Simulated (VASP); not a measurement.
# Li2TaO3 (P4mm) in VASP: single point with PBE

Aim: the single point of Li2TaO3 with PBE.

Program: VASP 6.6.1. These are calculated values, not measurements. Logs are shortened: lines on timing, memory, paths and dates and some standing lists are left out, and cuts for length are marked.

### Step 1. The cell of the first run

It takes space group P4mm (No. 99, tetragonal). The conventional cell has a = 3.786 Å, b = 3.786 Å, c = 7.693 Å, α = 90.00°, β = 90.00°, γ = 90.00°. Within 3.9 Å of Li (site symmetry 4mm) lie 8 O at 2.84 to 3.83 Å and 5 Li at 3.55 to 3.79 Å and 4 Ta at 3.83 Å. Li (site symmetry 4mm) has 4 O at 2.06 Å within 2.7 Å. Within 2.4 Å of Ta (site symmetry 4mm) lie 5 O at 1.80 to 1.98 Å. O (site symmetry 4mm) has 1 Ta at 1.80 Å within 2.4 Å. O (site symmetry 2mm) has 2 Ta at 1.98 Å and 2 Li at 2.06 Å and 4 O at 2.68 Å within 2.7 Å.

The cell was generated, and may not be a known phase.

### Step 2. Single point, PBE

Input file INCAR:

```
  ALGO = Normal
  EDIFF = 1E-6
  ENCUT = 880
  GGA = PE
  GGA_COMPAT = False
  ISIF = 2
  ISMEAR = 0
  LASPH = True
  LCHARG = True
  LELF = True
  LREAL = False
  LVHAR = True
  LWAVE = False
  NBANDS = 28
  NELM = 120
  PREC = Accurate
  SIGMA = 0.1
```

Input file KPOINTS:

```
k-points
0
Gamma
  10 10 6
```

Input file POSCAR:

```
Li2TaO3
1.0
    3.7855010784      0.0000000000      0.0000000000
    0.0000000000      3.7855010784      0.0000000000
    0.0000000000      0.0000000000      7.6934637381
Li Ta O
2 1 3
Direct
    0.0000000000      0.0000000000      1.0023624993
    0.0000000000      0.0000000000      0.5408246599
    0.5000000000      0.5000000000      0.3583538677
    0.5000000000      0.5000000000      0.1238094908
    0.5000000000      0.0000000000      0.4351686112
    0.0000000000      0.5000000000      0.4351686112
```

Potentials or basis: VASP PAW PBE potentials, release 64 (Li_sv, Ta_sv_GW, O).

Launch:

```console
$ cat potpaw_PBE.64/Li_sv/POTCAR potpaw_PBE.64/Ta_sv_GW/POTCAR potpaw_PBE.64/O/POTCAR > POTCAR
$ mpirun -np 1 vasp_std > vasp.out
```

OUTCAR:

```text
EDIFF = 1E-6
   ENCUT = 880
   GGA = PE
   ISIF = 2
   ISMEAR = 0
   LASPH = True
   LREAL = False
   NELM = 120
   PREC = Accurate

 ion  position               nearest neighbor table
   1  0.000  0.000  0.002-
   2  0.000  0.000  0.541-   5 2.06   6 2.06   6 2.06   5 2.06
   3  0.500  0.500  0.358-   4 1.80   5 1.98   6 1.98   5 1.98   6 1.98
   4  0.500  0.500  0.124-   3 1.80
   5  0.500  0.000  0.435-   3 1.98   3 1.98   2 2.06   2 2.06
   6  0.000  0.500  0.435-   3 1.98   3 1.98   2 2.06   2 2.06

  LATTYP: Found a simple tetragonal cell.
 ALAT       =     3.7855010784
 C/A-ratio  =     2.0323501642

  Lattice vectors:

 A1 = (   3.7855010784,   0.0000000000,   0.0000000000)
 A2 = (   0.0000000000,   3.7855010784,   0.0000000000)
 A3 = (   0.0000000000,   0.0000000000,   7.6934637381)

Analysis of symmetry for initial positions (statically):
=====================================================================
 Subroutine PRICEL returns:
 Original cell was already a primitive cell.

 Routine SETGRP: Setting up the symmetry group for a
 simple tetragonal supercell.

 Subroutine GETGRP returns: Found  8 space group operations
 (whereof  8 operations were pure point group operations)
 out of a pool of 16 trial point group operations.

The static configuration has the point symmetry C_4v.

Analysis of symmetry for dynamics (positions and initial velocities):
=====================================================================
 Subroutine PRICEL returns:
 Original cell was already a primitive cell.

 Routine SETGRP: Setting up the symmetry group for a
 simple tetragonal supercell.

 Subroutine GETGRP returns: Found  8 space group operations
 (whereof  8 operations were pure point group operations)
 out of a pool of 16 trial point group operations.

The dynamic configuration has the point symmetry C_4v.

 Subroutine INISYM returns: Found  8 space group operations
 (whereof  8 operations are pure point group operations),
 and found     1 'primitive' translations

----------------------------------------------------------------------------------------

                                     Primitive cell

  volume of cell :     110.2475

  direct lattice vectors                    reciprocal lattice vectors
     3.785501078  0.000000000  0.000000000     0.264165821  0.000000000  0.000000000
     0.000000000  3.785501078  0.000000000     0.000000000  0.264165821  0.000000000
     0.000000000  0.000000000  7.693463738     0.000000000  0.000000000  0.129980466

  length of vectors
     3.785501078  3.785501078  7.693463738     0.264165821  0.264165821  0.129980466

  position of ions in fractional coordinates (direct lattice)
     0.000000000  0.000000000  0.002362499
     0.000000000  0.000000000  0.540824660
     0.500000000  0.500000000  0.358353868
     0.500000000  0.500000000  0.123809491
     0.500000000  0.000000000  0.435168611
     0.000000000  0.500000000  0.435168611

  ion indices of the primitive-cell ions
   primitive index   ion index
                 1           1
                 2           2
                 3           3
                 4           4
                 5           5
                 6           6

----------------------------------------------------------------------------------------

 KPOINTS: k-points

Automatic generation of k-mesh.
 Grid dimensions read from file:
 generate k-points for:   10   10    6

 Generating k-lattice:

  Cartesian coordinates                     Fractional coordinates (reciprocal lattice)
     0.026416582  0.000000000  0.000000000     0.100000000  0.000000000  0.000000000
     0.000000000  0.026416582  0.000000000     0.000000000  0.100000000  0.000000000
     0.000000000  0.000000000  0.021663411     0.000000000  0.000000000  0.166666667

  Length of vectors
     0.026416582  0.026416582  0.021663411

  Shift w.r.t. Gamma in fractional coordinates (k-lattice)
     0.000000000  0.000000000  0.000000000

 Subroutine IBZKPT returns following result:
 ===========================================

 Found     84 irreducible k-points:

 Following reciprocal coordinates:
            Coordinates               Weight
  0.000000  0.000000  0.000000      1.000000
  0.100000  0.000000  0.000000      4.000000
  0.200000  0.000000  0.000000      4.000000
  0.300000  0.000000  0.000000      4.000000
  0.400000  0.000000  0.000000      4.000000
  0.500000  0.000000  0.000000      2.000000
[... 16 lines left out ...]
  0.100000  0.000000  0.166667      8.000000
  0.200000  0.000000  0.166667      8.000000
 [... further k-points ...]
   k-points           NKPTS =     84   k-points in BZ     NKDIM =     84   number of bands    NBANDS=     28
   number of dos      NEDOS =    301   number of ions     NIONS =      6
   total plane-waves  NPLWV = 128000
   dimension x,y,z NGX =    40 NGY =   40 NGZ =   80
   dimension x,y,z NGXF=    80 NGYF=   80 NGZF=  160
   ions per type =               2   1   3
   NGX,Y,Z   is equivalent  to a cutoff of  17.57, 17.57, 17.29 a.u.
   NGXF,Y,Z  is equivalent  to a cutoff of  35.13, 35.13, 34.57 a.u.
 SYSTEM =  unknown system
   PREC   = accura    normal or accurate (medium, high low for compatibility)
   ISTART =      0    job   : 0-new  1-cont  2-samecut
   ICHARG =      2    charge: 1-file 2-atom 10-const
   ISPIN  =      1    spin polarized calculation?
   LNONCOLLINEAR =      F non collinear calculations
   LSORBIT =      F    spin-orbit coupling
   LASPH  =      T    aspherical Exc in radial PAW
   ENCUT  =  880.0 eV  64.68 Ry    8.04 a.u.   9.16  9.16 18.61*2*pi/ulx,y,z
   NELM   =    120;   NELMIN=  2; NELMDL= -5     # of ELM steps
   EDIFF  = 0.1E-05   stopping-criterion for ELM
   LREAL  =      F    real-space projection
   EDIFFG = 0.1E-04   stopping-criterion for IOM
   NSW    =      0    number of steps for IOM
   IBRION =     -1    ionic relax: 0-MD 1-quasi-New 2-CG
   NFREE  =      0    steps in history (QN), initial steepest desc. (CG)
   ISIF   =      2    stress and relaxation
   ISYM   =      2    0-nonsym 1-usesym 2-fastsym
   POTIM  = 0.5000    time-step for ionic-motion
   TEBEG  =    0.0;   TEEND  =   0.0 temperature during run
   PSTRESS=    0.0 pullay stress
   NELECT =      37.0000    total number of electrons
   NUPDOWN=      -1.0000    fix difference up-down
   EMIN   =  10.00;   EMAX   =-10.00  energy-range for DOS
   EFERMI =   0.00;   METHOD = LEGACY
   ISMEAR =     0;   SIGMA  =   0.10  broadening in eV -4-tet -1-fermi 0-gaus
   EFERMI_NEDOS =   21; number of points for ismear=-14 and -15
   IALGO  =     38    algorithm
   IMIX   =      4    mixing-type and parameters
     AMIX     =   0.40;   BMIX     =  1.00
     AMIX_MAG =   1.60;   BMIX_MAG =  1.00
  volume/ion in A,a.u.               =      18.37       124.00
  Fermi-wavevector in a.u.,A,eV,Ry     =   1.137678  2.149899 17.610159  1.294310
  Thomas-Fermi vector in A             =   2.274382
   LORBIT       =      0    0 simple, 1 ext, 2 COOP (PROOUT), +10 PAW based schemes
   GGA     = PE    functional components
   LHFCALC =     F    Hartree Fock is set to
   AEXX    =    0.0000 exact exchange contribution
   IVDW    =     0    specifies the selected vdW correction
   LEPSILON=     F    determine dielectric tensor
   LRPA    =     F    only Hartree local field effects (RPA)
 non-spin polarized calculation
 Gauss-broadening in eV      SIGMA  =   0.10
  energy-cutoff  :      880.00
  volume of cell :      110.25
 maximum number of plane-waves:      6568
 NGX is ok and might be reduce to    40

 number of electron      37.0000005 magnetization

 Free energy of the ion-electron system (eV)
  ---------------------------------------------------
  ext. energy  EPLUGINS =         0.00000000
  ---------------------------------------------------
  free energy    TOTEN  =       -45.40975668 eV

  energy without entropy =      -45.40293345  energy(sigma->0) =      -45.40634507

 E-fermi :   3.3532     XC(G=0):  -7.8370

 val. band max:        3.3378489667   @ k =   0.2000   0.0000   0.0000
 cond. band min:       3.3574893418   @ k =   0.3000   0.2000   0.0000
 fundamental gap:      0.0196403751
 Fermi energy:         3.3532427903

 k-point     1 :       0.0000    0.0000    0.0000
  band No.  band energies     occupation
      1     -67.3125      2.00000
      2     -45.6409      2.00000
      3     -43.9059      2.00000
      4     -34.1077      2.00000
      5     -33.8109      2.00000
      6     -33.8109      2.00000
[... 20 lines left out ...]
     27      10.0812      0.00000
     28      10.2570      0.00000

 k-point     2 :       0.1000    0.0000    0.0000
  band No.  band energies     occupation
      1     -67.3124      2.00000
      2     -45.6408      2.00000
      3     -43.9059      2.00000
      4     -34.1069      2.00000
      5     -33.8247      2.00000
      6     -33.8103      2.00000
[... 20 lines left out ...]
     27       9.4219      0.00000
     28      10.1427      0.00000

 k-point     3 :       0.2000    0.0000    0.0000
  band No.  band energies     occupation
      1     -67.3120      2.00000
      2     -45.6407      2.00000
      3     -43.9056      2.00000
      4     -34.1049      2.00000
      5     -33.8607      2.00000
      6     -33.8089      2.00000
[... 20 lines left out ...]
     27       8.6012      0.00000
     28      10.1265      0.00000

 k-point     4 :       0.3000    0.0000    0.0000
  band No.  band energies     occupation
      1     -67.3115      2.00000
      2     -45.6406      2.00000
      3     -43.9053      2.00000
      4     -34.1021      2.00000
      5     -33.9049      2.00000
      6     -33.8071      2.00000
[... 578 lines left out ...]
     27       9.9816      0.00000
     28      10.2157      0.00000

 k-point    23 :       0.1000    0.0000    0.1667
  band No.  band energies     occupation
      1     -67.3124      2.00000
      2     -45.6408      2.00000
      3     -43.9059      2.00000
      4     -34.1070      2.00000
      5     -33.8247      2.00000
      6     -33.8103      2.00000
[... 20 lines left out ...]
     27       9.3832      0.00000
     28      10.0658      0.00000

 k-point    24 :       0.2000    0.0000    0.1667
  band No.  band energies     occupation
      1     -67.3120      2.00000
      2     -45.6407      2.00000
      3     -43.9056      2.00000
      4     -34.1049      2.00000
      5     -33.8607      2.00000
      6     -33.8089      2.00000
[... 20 lines left out ...]
     27       8.5919      0.00000
     28      10.1544      0.00000

 [... further k-points ...]

------------------------ aborting loop because EDIFF is reached ----------------------------------------

  FORCE on cell =-STRESS in cart. coord.  units (eV):
  Direction    XX          YY          ZZ          XY          YZ          ZX
  --------------------------------------------------------------------------------------
  -------------------------------------------------------------------------------------
  Total        0.1055948      0.1055948      0.3505940      0.0000000      0.0000000      0.0000000
  in kB        1.5345614      1.5345614      5.0950258      0.0000000      0.0000000      0.0000000
  external PRESSURE =       2.7213828 kB  Pullay stress =       0.0000000 kB

 VOLUME and BASIS-vectors are now :
 -----------------------------------------------------------------------------
  energy-cutoff  :      880.00
  volume of cell :      110.25
      direct lattice vectors                 reciprocal lattice vectors
     3.785501078  0.000000000  0.000000000     0.264165821  0.000000000  0.000000000
     0.000000000  3.785501078  0.000000000     0.000000000  0.264165821  0.000000000
     0.000000000  0.000000000  7.693463738     0.000000000  0.000000000  0.129980466

 POSITION                                       TOTAL-FORCE (eV/Angst)
 -----------------------------------------------------------------------------------
      0.00000      0.00000      0.01818         0.000000      0.000000      0.000064
      0.00000      0.00000      4.16081         0.000000      0.000000     -0.005271
      1.89275      1.89275      2.75698         0.000000      0.000000      0.173472
      1.89275      1.89275      0.95252         0.000000     -0.000000     -0.188291
      1.89275      0.00000      3.34795         0.000000      0.000000      0.010013
      0.00000      1.89275      3.34795         0.000000     -0.000000      0.010013
 -----------------------------------------------------------------------------------
    total drift:                                0.000000     -0.000000     -0.000808

  FREE ENERGIE OF THE ION-ELECTRON SYSTEM (eV)
  ---------------------------------------------------
  free  energy   TOTEN  =       -45.4097566790 eV

  energy  without entropy=      -45.4029334541  energy(sigma->0) =      -45.40634507
```

Run time: 12 min. Hardware: 1 thread of Intel Xeon Platinum 8259CL at 2.50GHz (Skylake/Cascade Lake), shared host; peak memory 0.73 GiB.

What came out:

```
Free energy            : -45.4098 eV
Pressure               : 0.3 GPa
Largest force          : 0.188 eV/Å
Band gap on the k mesh : zero (an odd number of electrons rules out a gap without spin polarisation)
```

Forces on the atoms (eV/Å):
```
Li   0.000  0.000  0.000
Li   0.000  0.000 -0.005
Ta   0.000  0.000  0.173
O    0.000  0.000 -0.188
O    0.000  0.000  0.010
O    0.000  0.000  0.010
```

Levels at points of the mesh, in eV from the Fermi level:
```tsv
k point	band 15	band 16	band 17	band 18	band 19	band 20	band 21	band 22
(0.00, 0.00, 0.00)	-5.50	-5.50	-4.61	-4.61	-1.32	-0.80	1.03	2.70
(0.50, 0.00, 0.00)	-6.06	-5.69	-5.10	-4.82	0.80	0.91	1.22	1.46
(0.50, 0.50, 0.00)	-5.93	-5.10	-5.10	-3.89	1.28	1.30	1.47	1.47
(0.00, 0.00, 0.50)	-5.50	-5.50	-4.61	-4.61	-0.89	-0.80	0.13	2.71
(0.50, 0.00, 0.50)	-6.06	-5.67	-5.07	-4.82	0.67	1.22	1.55	1.69
(0.50, 0.50, 0.50)	-5.94	-5.08	-5.08	-3.89	1.24	1.40	1.40	1.49
```

Caveat: spin-orbit coupling is left out, which moves the levels of the heavy elements; an odd number of electrons without spin polarisation forces a metal; a magnetic or distorted state may lie lower.
